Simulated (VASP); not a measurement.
# Sn3PbS4 (P1) in VASP: single point with PBE

Aim: the single point of Sn3PbS4 with PBE.

All numbers are computed with VASP 6.6.1; they aren't measurements. Logs are shortened: lines on timing, memory, paths and dates and some standing lists are left out, and cuts for length are marked.

### 1 The cell of the first run

The typed cell holds 8 atoms: a = 4.111 Å, b = 4.303 Å, c = 13.727 Å, α = 92.88°, β = 91.38°, γ = 90.02°.

### 2 Single point, PBE

File INCAR:

```
ALGO = Normal ; EDIFF = 1E-6
ENCUT = 500 ; GGA = PE
GGA_COMPAT = F ; ISIF = 2
ISMEAR = 0 ; LASPH = T
LCHARG = T ; LELF = T
LREAL = F ; LVHAR = T
LWAVE = F ; NBANDS = 50
NELM = 120 ; PREC = Accurate
SIGMA = 0.1
```

File KPOINTS:

```
k-points
0
Gamma
  4 4 2
```

File POSCAR:

```
Sn3PbS4
1.0
    4.1108495492      0.0000000000      0.0000000000
   -0.0014214867      4.3029613140      0.0000000000
   -0.3305884110     -0.6901460087     13.7058293090
Sn Pb S
3 1 4
Direct
    0.4935159469      0.0871266574      0.3945876504
    0.0063896557      0.9134312661      0.6064158961
    0.9769451130      0.5512418588      0.1840169158
    0.5235169642      0.4715801321      0.8189215991
    0.5073773654      0.5029324600      0.6235341859
    0.9920347192      0.4936605535      0.3709196837
    0.0214229435      0.0139347921      0.7965975982
    0.4787972921      0.9660922801      0.2050064708
```

Potentials or basis: VASP PAW PBE potentials, release 64 (Sn_d, Pb_d, S).

Run with:

```
$ cat potpaw_PBE.64/Sn_d/POTCAR potpaw_PBE.64/Pb_d/POTCAR potpaw_PBE.64/S/POTCAR > POTCAR
$ mpirun -np 1 vasp_std > vasp.out
```

OUTCAR:

```text
EDIFF = 1E-6
   ENCUT = 500
   GGA = PE
   ISIF = 2
   ISMEAR = 0
   LASPH = T
   LREAL = F
   NELM = 120
   PREC = Accurate

 ion  position               nearest neighbor table
   1  0.494  0.087  0.395-   8 2.63   6 2.73   6 2.73   2 3.66   2 3.68
   2  0.006  0.913  0.606-   7 2.62   5 2.73   5 2.73   5 3.26   5 3.27   1 3.66   1 3.68
   3  0.977  0.551  0.184-   6 2.59   8 2.73   8 2.73   8 3.27   8 3.28
   4  0.524  0.472  0.819-   5 2.69   7 2.85   7 2.85   7 3.14   7 3.14
   5  0.507  0.503  0.624-   4 2.69   2 2.73   2 2.73   2 3.26   2 3.27
   6  0.992  0.494  0.371-   3 2.59   1 2.73   1 2.73
   7  0.021  0.014  0.797-   2 2.62   4 2.85   4 2.85   4 3.14   4 3.14
   8  0.479  0.966  0.205-   1 2.63   3 2.73   3 2.73   3 3.27   3 3.28

  LATTYP: Found a triclinic cell.
 ALAT       =    14.1778849639
 B/A-ratio  =     0.3034981282
 C/A-ratio  =     0.2899480113
 COS(alpha) =     0.0003303508
 COS(beta)  =     0.0234174490
 COS(gamma) =     0.2548281917

  Lattice vectors:

 A1 = (  -0.3320098977,   3.6128153053,  13.7058293090)
 A2 = (  -0.0014214867,   4.3029613140,   0.0000000000)
 A3 = (  -4.1108495492,   0.0000000000,   0.0000000000)

Analysis of symmetry for initial positions (statically):
=====================================================================
 Subroutine PRICEL returns:
 Original cell was already a primitive cell.

 Routine SETGRP: Setting up the symmetry group for a
 triclinic supercell.

 Subroutine GETGRP returns: Found  1 space group operations
 (whereof  1 operations were pure point group operations)
 out of a pool of  2 trial point group operations.

The static configuration has the point symmetry C_1 .

Analysis of symmetry for dynamics (positions and initial velocities):
=====================================================================
 Subroutine PRICEL returns:
 Original cell was already a primitive cell.

 Routine SETGRP: Setting up the symmetry group for a
 triclinic supercell.

 Subroutine GETGRP returns: Found  1 space group operations
 (whereof  1 operations were pure point group operations)
 out of a pool of  2 trial point group operations.

The dynamic configuration has the point symmetry C_1 .

 Subroutine INISYM returns: Found  1 space group operations
 (whereof  1 operations are pure point group operations),
 and found     1 'primitive' translations

----------------------------------------------------------------------------------------

                                     Primitive cell

  volume of cell :     242.4400

  direct lattice vectors                    reciprocal lattice vectors
     4.110849549  0.000000000  0.000000000     0.243258720  0.000080361  0.005871514
    -0.001421487  4.302961314  0.000000000     0.000000000  0.232398092  0.011702219
    -0.330588411 -0.690146009 13.705829309     0.000000000  0.000000000  0.072961656

  length of vectors
     4.110849549  4.302961549 13.727175502     0.243329583  0.232692534  0.072961656

  position of ions in fractional coordinates (direct lattice)
     0.493515947  0.087126657  0.394587650
     0.006389656  0.913431266  0.606415896
     0.976945113  0.551241859  0.184016916
     0.523516964  0.471580132  0.818921599
     0.507377365  0.502932460  0.623534186
     0.992034719  0.493660553  0.370919684
     0.021422943  0.013934792  0.796597598
     0.478797292  0.966092280  0.205006471

  ion indices of the primitive-cell ions
   primitive index   ion index
                 1           1
                 2           2
                 3           3
                 4           4
                 5           5
                 6           6
                 7           7
                 8           8

----------------------------------------------------------------------------------------

 KPOINTS: k-points

Automatic generation of k-mesh.
 Grid dimensions read from file:
 generate k-points for:    4    4    2

 Generating k-lattice:

  Cartesian coordinates                     Fractional coordinates (reciprocal lattice)
     0.060814680  0.000020090  0.001467879     0.250000000  0.000000000  0.000000000
     0.000000000  0.058099523  0.002925555     0.000000000  0.250000000 -0.000000000
     0.000000000  0.000000000  0.036480828     0.000000000  0.000000000  0.500000000

  Length of vectors
     0.060832396  0.058173133  0.036480828

  Shift w.r.t. Gamma in fractional coordinates (k-lattice)
     0.000000000  0.000000000  0.000000000

 Subroutine IBZKPT returns following result:
 ===========================================

 Found     20 irreducible k-points:

 Following reciprocal coordinates:
            Coordinates               Weight
  0.000000  0.000000  0.000000      1.000000
  0.250000 -0.000000  0.000000      2.000000
  0.500000 -0.000000  0.000000      1.000000
  0.000000  0.250000  0.000000      2.000000
  0.250000  0.250000  0.000000      2.000000
  0.500000  0.250000  0.000000      2.000000
[... 12 lines left out ...]
  0.250000  0.500000  0.500000      2.000000
  0.500000  0.500000  0.500000      1.000000
   k-points           NKPTS =     20   k-points in BZ     NKDIM =     20   number of bands    NBANDS=     50
   number of dos      NEDOS =    301   number of ions     NIONS =      8
   total plane-waves  NPLWV =  96000
   dimension x,y,z NGX =    30 NGY =   32 NGZ =  100
   dimension x,y,z NGXF=    60 NGYF=   64 NGZF=  200
   ions per type =               3   1   4
   NGX,Y,Z   is equivalent  to a cutoff of  12.13, 12.36, 12.11 a.u.
   NGXF,Y,Z  is equivalent  to a cutoff of  24.26, 24.73, 24.22 a.u.
 SYSTEM =  unknown system
   PREC   = accura    normal or accurate (medium, high low for compatibility)
   ISTART =      0    job   : 0-new  1-cont  2-samecut
   ICHARG =      2    charge: 1-file 2-atom 10-const
   ISPIN  =      1    spin polarized calculation?
   LNONCOLLINEAR =      F non collinear calculations
   LSORBIT =      F    spin-orbit coupling
   LASPH  =      T    aspherical Exc in radial PAW
   ENCUT  =  500.0 eV  36.75 Ry    6.06 a.u.   7.50  7.85 25.03*2*pi/ulx,y,z
   NELM   =    120;   NELMIN=  2; NELMDL= -5     # of ELM steps
   EDIFF  = 0.1E-05   stopping-criterion for ELM
   LREAL  =      F    real-space projection
   EDIFFG = 0.1E-04   stopping-criterion for IOM
   NSW    =      0    number of steps for IOM
   IBRION =     -1    ionic relax: 0-MD 1-quasi-New 2-CG
   NFREE  =      0    steps in history (QN), initial steepest desc. (CG)
   ISIF   =      2    stress and relaxation
   ISYM   =      2    0-nonsym 1-usesym 2-fastsym
   POTIM  = 0.5000    time-step for ionic-motion
   TEBEG  =    0.0;   TEEND  =   0.0 temperature during run
   PSTRESS=    0.0 pullay stress
   NELECT =      80.0000    total number of electrons
   NUPDOWN=      -1.0000    fix difference up-down
   EMIN   =  10.00;   EMAX   =-10.00  energy-range for DOS
   EFERMI =   0.00;   METHOD = LEGACY
   ISMEAR =     0;   SIGMA  =   0.10  broadening in eV -4-tet -1-fermi 0-gaus
   EFERMI_NEDOS =   21; number of points for ismear=-14 and -15
   IALGO  =     38    algorithm
   IMIX   =      4    mixing-type and parameters
     AMIX     =   0.40;   BMIX     =  1.00
     AMIX_MAG =   1.60;   BMIX_MAG =  1.00
  volume/ion in A,a.u.               =      30.31       204.51
  Fermi-wavevector in a.u.,A,eV,Ry     =   1.131280  2.137809 17.412655  1.279794
  Thomas-Fermi vector in A             =   2.267978
   LORBIT       =      0    0 simple, 1 ext, 2 COOP (PROOUT), +10 PAW based schemes
   GGA     = PE    functional components
   LHFCALC =     F    Hartree Fock is set to
   AEXX    =    0.0000 exact exchange contribution
   IVDW    =     0    specifies the selected vdW correction
   LEPSILON=     F    determine dielectric tensor
   LRPA    =     F    only Hartree local field effects (RPA)
 non-spin polarized calculation
 Gauss-broadening in eV      SIGMA  =   0.10
  energy-cutoff  :      500.00
  volume of cell :      242.44
 maximum number of plane-waves:      6212
 NGX is ok and might be reduce to    30

 number of electron      79.9999998 magnetization

 Free energy of the ion-electron system (eV)
  ---------------------------------------------------
  ext. energy  EPLUGINS =         0.00000000
  ---------------------------------------------------
  free energy    TOTEN  =       -35.19434723 eV

  energy without entropy =      -35.19434723  energy(sigma->0) =      -35.19434723

 E-fermi :   4.4880     XC(G=0):  -8.5582

 val. band max:        3.9875895507   @ k =   0.0000   0.5000   0.0000
 cond. band min:       4.9573919466   @ k =   0.0000   0.0000   0.0000
 fundamental gap:      0.9698023958
 Fermi energy:         4.4879710499

 k-point     1 :       0.0000    0.0000    0.0000
  band No.  band energies     occupation
      1     -17.1401      2.00000
      2     -17.1282      2.00000
      3     -17.1211      2.00000
      4     -17.1092      2.00000
      5     -17.1087      2.00000
      6     -17.0839      2.00000
[... 42 lines left out ...]
     49       8.8047      0.00000
     50       9.2579      0.00000

 k-point     2 :       0.2500   -0.0000    0.0000
  band No.  band energies     occupation
      1     -17.1361      2.00000
      2     -17.1299      2.00000
      3     -17.1184      2.00000
      4     -17.1107      2.00000
      5     -17.1025      2.00000
      6     -17.0841      2.00000
[... 42 lines left out ...]
     49       8.2074      0.00000
     50       8.5819      0.00000

 k-point     3 :       0.5000   -0.0000    0.0000
  band No.  band energies     occupation
      1     -17.1414      2.00000
      2     -17.1249      2.00000
      3     -17.1214      2.00000
      4     -17.1043      2.00000
      5     -17.0963      2.00000
      6     -17.0886      2.00000
[... 42 lines left out ...]
     49       7.0028      0.00000
     50       7.2025      0.00000

 k-point     4 :       0.0000    0.2500    0.0000
  band No.  band energies     occupation
      1     -17.1373      2.00000
      2     -17.1308      2.00000
      3     -17.1189      2.00000
      4     -17.1121      2.00000
      5     -17.1024      2.00000
      6     -17.0822      2.00000
[... 787 lines left out ...]
 k-point    19 :       0.2500    0.5000    0.5000
  band No.  band energies     occupation
      1     -17.1445      2.00000
      2     -17.1281      2.00000
      3     -17.1225      2.00000
      4     -17.1070      2.00000
      5     -17.0942      2.00000
      6     -17.0851      2.00000
[... 42 lines left out ...]
     49       8.4525      0.00000
     50       8.9120      0.00000

 k-point    20 :       0.5000    0.5000    0.5000
  band No.  band energies     occupation
      1     -17.1539      2.00000
      2     -17.1363      2.00000
      3     -17.1155      2.00000
      4     -17.0997      2.00000
      5     -17.0985      2.00000
      6     -17.0873      2.00000
[... 42 lines left out ...]
     49       9.2432      0.00000
     50       9.5077      0.00000

------------------------ aborting loop because EDIFF is reached ----------------------------------------

  FORCE on cell =-STRESS in cart. coord.  units (eV):
  Direction    XX          YY          ZZ          XY          YZ          ZX
  --------------------------------------------------------------------------------------
  -------------------------------------------------------------------------------------
  Total       -0.0234931     -0.0106346     -0.1271570     -0.0017542      0.0016348      0.0231313
  in kB       -0.1552552     -0.0702790     -0.8403234     -0.0115929      0.0108037      0.1528642
  external PRESSURE =      -0.3552859 kB  Pullay stress =       0.0000000 kB

 VOLUME and BASIS-vectors are now :
 -----------------------------------------------------------------------------
  energy-cutoff  :      500.00
  volume of cell :      242.44
      direct lattice vectors                 reciprocal lattice vectors
     4.110849549  0.000000000  0.000000000     0.243258720  0.000080361  0.005871514
    -0.001421487  4.302961314  0.000000000     0.000000000  0.232398092  0.011702219
    -0.330588411 -0.690146009 13.705829309     0.000000000  0.000000000  0.072961656

 POSITION                                       TOTAL-FORCE (eV/Angst)
 -----------------------------------------------------------------------------------
      1.89820      0.10258      5.40815        -0.000377     -0.003491     -0.007374
     -0.17551      3.51194      8.31143         0.000950      0.002191      0.003479
      3.95446      2.24497      2.52210        -0.000807     -0.006007     -0.016424
      1.88070      1.46402     11.22400         0.000896      0.004776      0.028167
      1.87890      1.73377      8.54605         0.004670     -0.005050     -0.033895
      3.95478      1.86821      5.08376        -0.004035      0.007141      0.042297
     -0.17530     -0.48981     10.91803         0.000089     -0.006549      0.008483
      1.89912      4.01557      2.80978        -0.001386      0.006990     -0.024733
 -----------------------------------------------------------------------------------
    total drift:                                0.000006     -0.001078     -0.000710

  FREE ENERGIE OF THE ION-ELECTRON SYSTEM (eV)
  ---------------------------------------------------
  free  energy   TOTEN  =       -35.1943472293 eV

  energy  without entropy=      -35.1943472293  energy(sigma->0) =      -35.19434723
```

Wall time 4.4 min (1 thread of Intel Xeon (Emerald Rapids), shared host); peak memory 0.41 GiB.

Results:

- Free energy: -35.1943 eV
- Pressure: 0.0 GPa
- Largest force: 0.043 eV/Å
- Band gap on the k mesh: 0.97 eV (least direct gap 1.34 eV)

Forces on the atoms (eV/Å):
```
Sn   0.000 -0.003 -0.007
Sn   0.001  0.002  0.003
Sn  -0.001 -0.006 -0.016
Pb   0.001  0.005  0.028
S    0.005 -0.005 -0.034
S   -0.004  0.007  0.042
S    0.000 -0.007  0.008
S   -0.001  0.007 -0.025
```

Levels at points of the mesh, in eV from the valence-band top:
```tsv
k point	band 37	band 38	band 39	band 40	band 41	band 42	band 43	band 44
(0.00, 0.00, 0.00)	-1.79	-1.71	-0.55	-0.37	0.97	3.06	3.23	3.47
(0.50, 0.00, 0.00)	-1.01	-0.71	-0.70	-0.55	1.38	1.64	1.76	1.79
(0.00, 0.50, 0.00)	-0.84	-0.65	-0.49	0.00	1.56	1.71	1.76	1.82
(0.50, 0.50, 0.00)	-1.98	-1.81	-1.48	-1.44	3.13	3.19	3.22	3.31
(0.00, 0.00, 0.50)	-1.79	-1.76	-0.55	-0.36	1.72	2.14	3.09	3.36
(0.50, 0.00, 0.50)	-1.01	-0.71	-0.70	-0.56	1.41	1.65	1.79	1.82
(0.00, 0.50, 0.50)	-0.83	-0.62	-0.46	0.00	1.53	1.64	1.80	1.85
(0.50, 0.50, 0.50)	-1.97	-1.81	-1.47	-1.42	3.02	3.14	3.18	3.34
```

Caveat: spin-orbit coupling is left out, which moves the levels of the heavy elements.
